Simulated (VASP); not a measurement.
Input of a VASP 6.6.1 run:

Contents of POSCAR:

```
MgI2
1.0
    0.0255389000      3.7812594885      3.7812594885
    3.7812594885      0.0255389000      3.7812594885
    3.7812594885      3.7812594885      0.0255389000
Mg I
1 2
Direct
    0.0000000000      0.0000000000      0.0000000000
    0.2502944672      0.2502944672      0.2502944672
    0.7497055328      0.7497055328      0.7497055328
```

The input INCAR.step1:

```
PREC     = Accurate       # precision mode
ENCUT    = 520            # plane-wave cutoff, eV
ISMEAR   = 0              # smearing method
SIGMA    = 0.01           # smearing width, eV
LREAL    = F              # projectors in reciprocal space
LASPH    = T              # aspherical terms in the spheres
NELM     = 60             # most SCF steps
NBANDS   = 15             # bands
GGA      = PE             # functional
ALGO     = Normal         # electronic algorithm
EDIFF    = 1E-4           # SCF threshold, eV
LWAVE    = T              # write WAVECAR
LCHARG   = F              # write CHGCAR
```

File INCAR.step2:

```
PREC     = Accurate       # precision mode
ENCUT    = 520            # plane-wave cutoff, eV
EDIFF    = 1E-7           # SCF threshold, eV
ISMEAR   = 0              # smearing method
SIGMA    = 0.01           # smearing width, eV
LREAL    = F              # projectors in reciprocal space
LASPH    = T              # aspherical terms in the spheres
NELM     = 60             # most SCF steps
ALGO     = Normal         # electronic algorithm
ISIF     = 2              # what is computed and relaxed
LWAVE    = F              # write WAVECAR
LCHARG   = T              # write CHGCAR
METAGGA  = R2SCAN         # meta-GGA
LMIXTAU  = T            
LELF     = T              # ELF
LVHAR    = T            
NBANDS   = 15             # bands
ISTART   = 1
```

Contents of KPOINTS:

```
regular mesh
0
Gamma
  6 6 6
```

Potentials or basis: VASP PAW PBE potentials, release 64 (Mg, I).

Run with:

```bash
$ cat potpaw_PBE.64/Mg/POTCAR potpaw_PBE.64/I/POTCAR > POTCAR
$ cp INCAR.step1 INCAR
$ mpirun -np 1 vasp_std > vasp.out
$ cp INCAR.step2 INCAR
$ mpirun -np 1 vasp_std > vasp.out
```

What does it give for the pressure?

-0.4 GPa.

What does it give for the band gap on the k mesh?

1.27 eV (least direct gap 1.53 eV).

Forces on the atoms (eV/Å):
```
Mg   0.000  0.000  0.000
I    0.002  0.002  0.002
I   -0.002 -0.002 -0.002
```

Caveat: the cell differs from its parent crystal (strain along [111] +1.0%); the structure was generated, so it needn't be the stable form of MgI2; the PAW data sets were made with another functional, which shifts forces and pressure a little; spin-orbit coupling is left out, which moves the levels of the heavy elements. A k mesh can miss the band edges.

Run time: the r2SCAN single point behind this (3 atoms in its input) took 3.2 min of wall time on one MPI rank of Intel Xeon Platinum 8259CL (Skylake/Cascade Lake). The host was shared with other jobs.
